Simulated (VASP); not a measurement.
# CdI2 (P-3m1) in VASP: a series of runs, part 2 of 2

VASP 6.6.1. The steps go on from the part before.

### Step 4. Single point, PBE

This run uses another cell than the first one, of 35.66 Å³/atom, 0.943 times its volume.

INCAR reads:

```
ALGO = Normal
EDIFF = 1E-6
ENCUT = 500
GGA = PE
GGA_COMPAT = F
ISIF = 2
ISMEAR = -1
LASPH = T
LCHARG = T
LELF = T
LREAL = F
LVHAR = T
LWAVE = F
NBANDS = 20
NELM = 120
PREC = Accurate
SIGMA = 0.05
```

KPOINTS reads:

```
k-points
0
Gamma
  7 7 4
```

POSCAR reads:

```
CdI2
1.0
    4.2440000000      0.0000000000      0.0000000000
   -2.1220000000      3.6754118137      0.0000000000
    0.0000000000      0.0000000000      6.8590000000
I Cd
2 1
Direct
    0.6666666667      0.3333333333      0.7508000000
    0.3333333333      0.6666666667      0.2492000000
    0.0000000000      0.0000000000      0.0000000000
```

Potentials or basis: VASP PAW PBE potentials, release 64 (I, Cd).

The run is started by

```console
cat potpaw_PBE.64/I/POTCAR potpaw_PBE.64/Cd/POTCAR > POTCAR
mpirun -np 1 vasp_std > vasp.out
```

OUTCAR:

```text
EDIFF = 1E-6
   ENCUT = 500
   GGA = PE
   ISIF = 2
   ISMEAR = -1
   LASPH = T
   LREAL = F
   NELM = 120
   PREC = Accurate

 ion  position               nearest neighbor table
   1  0.667  0.333  0.751-   3 2.99   3 2.99   3 2.99
   2  0.333  0.667  0.249-   3 2.99   3 2.99   3 2.99
   3  0.000  0.000  0.000-   1 2.99   2 2.99   1 2.99   2 2.99   1 2.99   2 2.99

  LATTYP: Found a hexagonal cell.
 ALAT       =     4.2440000000
 C/A-ratio  =     1.6161639962

  Lattice vectors:

 A1 = (   4.2440000000,   0.0000000000,   0.0000000000)
 A2 = (  -2.1220000000,   3.6754118137,   0.0000000000)
 A3 = (   0.0000000000,   0.0000000000,   6.8590000000)

Analysis of symmetry for initial positions (statically):
=====================================================================
 Subroutine PRICEL returns:
 Original cell was already a primitive cell.

 Routine SETGRP: Setting up the symmetry group for a
 hexagonal supercell.

 Subroutine GETGRP returns: Found 12 space group operations
[... 157 lines left out ...]
 number of electron      25.9999995 magnetization

 Free energy of the ion-electron system (eV)
  ---------------------------------------------------
  ext. energy  EPLUGINS =         0.00000000
  ---------------------------------------------------
  free energy    TOTEN  =        -5.48573448 eV

  energy without entropy =       -5.48573448  energy(sigma->0) =       -5.48573448

 E-fermi :   3.1094     XC(G=0):  -8.5705

 val. band max:        2.0252527084   @ k =   0.1429   0.0000   0.2500
 cond. band min:       4.4369525703   @ k =   0.0000   0.4286   0.2500
 fundamental gap:      2.4116998619
 Fermi energy:         3.1093538386

 k-point     1 :       0.0000    0.0000    0.0000
  band No.  band energies     occupation
      1     -10.1047      2.00000
      2      -9.3917      2.00000
      3      -5.5730      2.00000
      4      -5.5730      2.00000
      5      -5.4552      2.00000
      6      -5.3718      2.00000
[... 541 lines left out ...]
     19      11.5243      0.00000
     20      11.7445      0.00000

 [... further k-points ...]
[... 5 lines left out ...]
  --------------------------------------------------------------------------------------
  -------------------------------------------------------------------------------------
  Total        1.3234238      1.3234238      1.3300501     -0.0000000      0.0000000      0.0000000
  in kB       19.8183435     19.8183435     19.9175720     -0.0000000      0.0000000      0.0000000
  external PRESSURE =      19.8514196 kB  Pullay stress =       0.0000000 kB

 VOLUME and BASIS-vectors are now :
 -----------------------------------------------------------------------------
  energy-cutoff  :      500.00
  volume of cell :      106.99
      direct lattice vectors                 reciprocal lattice vectors
     4.244000000  0.000000000  0.000000000     0.235626767  0.136039177  0.000000000
    -2.122000000  3.675411814  0.000000000     0.000000000  0.272078355  0.000000000
     0.000000000  0.000000000  6.859000000     0.000000000  0.000000000  0.145793847

 POSITION                                       TOTAL-FORCE (eV/Angst)
 -----------------------------------------------------------------------------------
      2.12200      1.22514      5.14974        -0.000000     -0.000000     -0.143679
     -0.00000      2.45027      1.70926         0.000000      0.000000      0.143679
      0.00000      0.00000      0.00000         0.000000      0.000000      0.000000
 -----------------------------------------------------------------------------------
    total drift:                                0.000000     -0.000000      0.000000

  FREE ENERGIE OF THE ION-ELECTRON SYSTEM (eV)
  ---------------------------------------------------
  free  energy   TOTEN  =        -5.4857344763 eV

  energy  without entropy=       -5.4857344762  energy(sigma->0) =       -5.48573448
```

OSZICAR:

```text
N       E                     dE             d eps       ncg     rms          rms(c)
DAV:   1     0.155407645683E+03    0.15541E+03   -0.11268E+04  1120   0.108E+03
DAV:   2     0.346718253923E+01   -0.15194E+03   -0.14702E+03  1344   0.244E+02
DAV:   3    -0.566975732593E+01   -0.91369E+01   -0.91072E+01  1340   0.596E+01
DAV:   4    -0.581435418530E+01   -0.14460E+00   -0.14458E+00  1476   0.719E+00
DAV:   5    -0.581615343460E+01   -0.17992E-02   -0.17992E-02  1348   0.779E-01    0.637E+00
DAV:   6    -0.551066267946E+01    0.30549E+00   -0.55500E-01  1192   0.756E+00    0.531E+00
DAV:   7    -0.548588581244E+01    0.24777E-01   -0.19590E-01  1284   0.271E+00    0.214E+00
DAV:   8    -0.548580182418E+01    0.83988E-04   -0.25394E-02  1236   0.171E+00    0.423E-01
DAV:   9    -0.548569851538E+01    0.10331E-03   -0.25068E-03  1280   0.529E-01    0.139E-01
DAV:  10    -0.548572533848E+01   -0.26823E-04   -0.30333E-04  1256   0.168E-01    0.374E-02
DAV:  11    -0.548573343636E+01   -0.80979E-05   -0.31042E-05  1312   0.464E-02    0.192E-02
DAV:  12    -0.548573443967E+01   -0.10033E-05   -0.37704E-06  1272   0.195E-02    0.995E-03
DAV:  13    -0.548573447631E+01   -0.36631E-07   -0.11665E-06  1012   0.776E-03
   1 F= -.54857345E+01 E0= -.54857345E+01  d E =-.820605E-10
```

Run time: 19 s. Hardware: 1 thread of Intel Xeon 6975P-C (Granite Rapids), shared host; peak memory 0.24 GiB.

Results:

| Quantity | Value |
| --- | --- |
| Free energy | -5.4857 eV |
| Pressure | 2.0 GPa |
| Largest force | 0.144 eV/Å |
| Band gap on the k mesh | 2.41 eV, indirect (least direct gap 2.61 eV) |

Forces on the atoms (eV/Å):
```
I    0.000  0.000 -0.144
I    0.000  0.000  0.144
Cd   0.000  0.000  0.000
```

Levels at points of the mesh, in eV from the valence-band top:
```
           k point  band 10  band 11  band 12  band 13  band 14  band 15  band 16  band 17
(0.00, 0.00, 0.00)    -0.31    -0.16    -0.16    -0.13     2.48     4.45     6.33     6.33
(0.00, 0.00, 0.50)    -0.43    -0.43    -0.02    -0.02     3.60     4.50     6.12     6.12
```

Caveat: spin-orbit coupling is left out, which moves the levels of the heavy elements; this functional lacks dispersion, which binds the layers, so the pressure and a relaxed spacing across them are unreliable. A k mesh can miss the band edges.

### Step 5. Single point, PBE (volume scaled by 1.02)

INCAR reads:

```
SYSTEM = CdI2
PREC = Accurate ; ENCUT = 500
EDIFF = 1E-6 ; ISMEAR = -1
SIGMA = 0.05 ; LREAL = .False.
LASPH = .True. ; NELM = 120
ALGO = Normal ; ISIF = 2
LWAVE = .False. ; LCHARG = .True.
GGA = PE ; LELF = .True.
LVHAR = .True. ; NBANDS = 20
GGA_COMPAT = .False.
```

KPOINTS reads:

```
Automatic mesh
0
Gamma
  7 7 4
  0 0 0
```

POSCAR reads:

```
CdI2
1.0
    4.2721067794      0.0000000000      0.0000000000
   -2.1360533897      3.6997529987      0.0000000000
    0.0000000000      0.0000000000      6.9044251649
I Cd
2 1
Direct
    0.6666666667      0.3333333333      0.7508000000
    0.3333333333      0.6666666667      0.2492000000
    0.0000000000      0.0000000000      0.0000000000
```

The run is started by

```console
cat potpaw_PBE.64/I/POTCAR potpaw_PBE.64/Cd/POTCAR > POTCAR
mpirun -np 1 vasp_std > vasp.out
```

It took 18 s on 1 thread of Intel Xeon 6975P-C (Granite Rapids), shared host; peak memory 0.24 GiB.

It converged, with:

```
Free energy            : -5.5073 eV
Pressure               : 1.2 GPa
Largest force          : 0.034 eV/Å
Band gap on the k mesh : 2.39 eV, indirect (least direct gap 2.54 eV)
```

Forces on the atoms (eV/Å):
```
I    0.000  0.000 -0.034
I    0.000  0.000  0.034
Cd   0.000  0.000  0.000
```

Levels at points of the mesh, in eV from the valence-band top:
```csv
k point,band 9,band 10,band 11,band 12,band 13,band 14,band 15,band 16,band 17,band 18
"(0.00, 0.00, 0.00)",-0.29,-0.29,-0.16,-0.16,-0.12,2.41,4.47,6.32,6.32,8.36
"(0.00, 0.00, 0.50)",-1.52,-0.41,-0.41,-0.02,-0.02,3.51,4.50,6.12,6.12,7.79
```

Caveat: the cell differs from its parent crystal (volume scaled by 1.02); spin-orbit coupling is left out, which moves the levels of the heavy elements; this functional lacks dispersion, which binds the layers, so the pressure and a relaxed spacing across them are unreliable. A k mesh can miss the band edges.

### Step 6. Overview

| level | cell | gap on the mesh (eV) | pressure (GPa) | largest force (eV/Å) |
| --- | --- | --- | --- | --- |
| PBEsol | a = 4.327, b = 4.327, c = 6.994 Å, angles 90.0, 90.0, 120.0°, 3 atoms | 2.19 | -2.0 | 0.36 |
| PBE | a = 4.157, b = 4.157, c = 6.719 Å, angles 90.0, 90.0, 120.0°, 3 atoms | 2.46 | 4.7 | 0.53 |
| PBE | a = 4.244, b = 4.244, c = 6.859 Å, angles 90.0, 90.0, 120.0°, 3 atoms | 2.41 | 2.0 | 0.14 |
| PBE | a = 4.272, b = 4.272, c = 6.904 Å, angles 90.0, 90.0, 120.0°, 3 atoms | 2.39 | 1.2 | 0.03 |

Alike in all rows: task single point; potentials or basis VASP PAW PBE potentials, release 64 (I, Cd); no spin polarisation; k mesh 7 × 7 × 4; cutoff (eV) 500; smearing fermi-dirac 0.05 eV.

Caveats: spin-orbit coupling is left out, which moves the levels of the heavy elements; this functional lacks dispersion, which binds the layers, so the pressure and a relaxed spacing across them are unreliable; the PAW data sets were made with another functional, which shifts forces and pressure a little (some runs).

Total energies depend on the potentials used, so only differences within one code and one set of settings carry meaning.
